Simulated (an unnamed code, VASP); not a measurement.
**MnSb: VASP beside the unnamed code**

The input POSCAR:

```
MnSb
1.0
    0.0000000000      2.7950160000      2.7950160000
    2.7950160000      0.0000000000      2.7950160000
    2.7950160000      2.7950160000      0.0000000000
Sb Mn
1 1
Direct
    0.5000000000      0.5000000000      0.5000000000
    0.0000000000      0.0000000000      0.0000000000
```

Contents of INCAR.step1:

```
PREC = Accurate
ENCUT = 600
ISMEAR = -1
SIGMA = 0.05
LREAL = F
LASPH = T
NELM = 150
ISPIN = 2
MAGMOM = 0 4
LMAXMIX = 4
LDAU = T
LDAUTYPE = 2
LDAUL = -1 2
LDAUU = 0 6
LDAUJ = 0 0
GGA = PE
ALGO = Normal
EDIFF = 1E-4
LWAVE = T
LCHARG = F
```

File INCAR.step2:

```
PREC = Accurate
ENCUT = 600
EDIFF = 1E-7
ISMEAR = -1
SIGMA = 0.05
LREAL = F
LASPH = T
NELM = 150
ALGO = Normal
ISIF = 3
LWAVE = F
LCHARG = F
ISPIN = 2
MAGMOM = 0 4
LORBIT = 11
LMAXMIX = 4
LDAU = T
LDAUTYPE = 2
LDAUL = -1 2
LDAUU = 0 6
LDAUJ = 0 0
LDAUPRINT = 1
METAGGA = R2SCAN
LMIXTAU = T
IBRION = 2
NSW = 60
EDIFFG = -0.01
ISTART = 1
```

File KPOINTS:

```
regular mesh
0
Gamma
  8 8 8
```

File input.yaml:

```yaml
crystal:
  lattice:
    - [0.0, 2.795016, 2.795016]
    - [2.795016, 0.0, 2.795016]
    - [2.795016, 2.795016, 0.0]
  atoms:
    - { symbol: Sb, position: [0.5, 0.5, 0.5] }
    - { symbol: Mn, position: [0.0, 0.0, 0.0], spin: 4.0 }
hamiltonian:
  xc: r2scan
  pseudopotentials: { kind: paw }
  hubbard: { sites: [{ species: Mn, l: d, u_eff: 6.0 }] }
magnetization:
  spin_polarized: true
kpoints:
  mp_grid: { grid: [8, 8, 8] }
scf:
  occupations: { method: fermi_dirac, width: 0.05 }
output:
  forces: true
  stress: true
  eigenvalues: true
relax:
  f_tol: 0.01
  max_steps: 40
  cell: { stress_tol: 0.05 }
```

Alike in both runs: task relaxation of cell and atoms; functional r2SCAN; k mesh 8 × 8 × 8; occupations fermi-dirac, width 0.05 eV; collinear spin; Hubbard terms Mn d U = 6.0 eV.

```csv
,VASP,unnamed code
version,VASP 6.6.1,unnamed code
potentials or method,"VASP PAW PBE potentials, release 64 (Sb, Mn_pv)",unnamed-code PAW
plane-wave cutoff (eV),600,500
valence electrons in the cell,18,30
```

The unnamed code gave:

```
gap on the k mesh at the Fermi level, each at its own relaxed structure (eV) : none
net moment per atom (μB)                                                     : 2.09
size of the moment on the site where the two differ most (μB)                : 0.39
relaxed volume (Å³/atom)                                                     : 25.39
relaxed length of the cell vector where the two differ most in proportion (Å)              : 4.157
```

Problem. Estimate VASP's values.

Solution. gap on the k mesh at the Fermi level, each at its own relaxed structure (eV): none; net moment per atom (μB): 2.09; size of the moment on the site where the two differ most (μB): 0.34; relaxed volume (Å³/atom): 25.26; relaxed length of the cell vector where the two differ most in proportion (Å): 4.149.

VASP's potentials were made for PBE, not for r2SCAN. Site moments also hang on the region over which each program counts them. The programs project onto different local orbitals, so the same U acts differently, and such runs can settle in different states. A gap of «none» marks a metal or a gap that the smearing closes. VASP's potentials hold 18 valence electrons a cell and the unnamed code's 30, so a difference there can come from the potentials and not from the codes.

Spin-orbit coupling is off throughout. Noted on VASP's run: the volume moved by over 15 %. Noted on the unnamed code's run: the magnetic or orbital state may not be the lowest; the volume moved by over 15 %; the plane-wave basis is chosen anew once the cell has moved, so the energies of steps on either side of that aren't comparable.

How long it took:

- unnamed code: 31 s of wall time on 2 threads of an Arm Neoverse V2, started by `dft run input.yaml --threads 2 --pin off --max-ram 5632MiB --backend cpu --events-out ev --progress --plain --runs-dir out`.

Each time is that of a single run on a shared host, so it is rough. The unnamed code's time covers its whole relaxation, of 6 steps. The unnamed code was a development build.
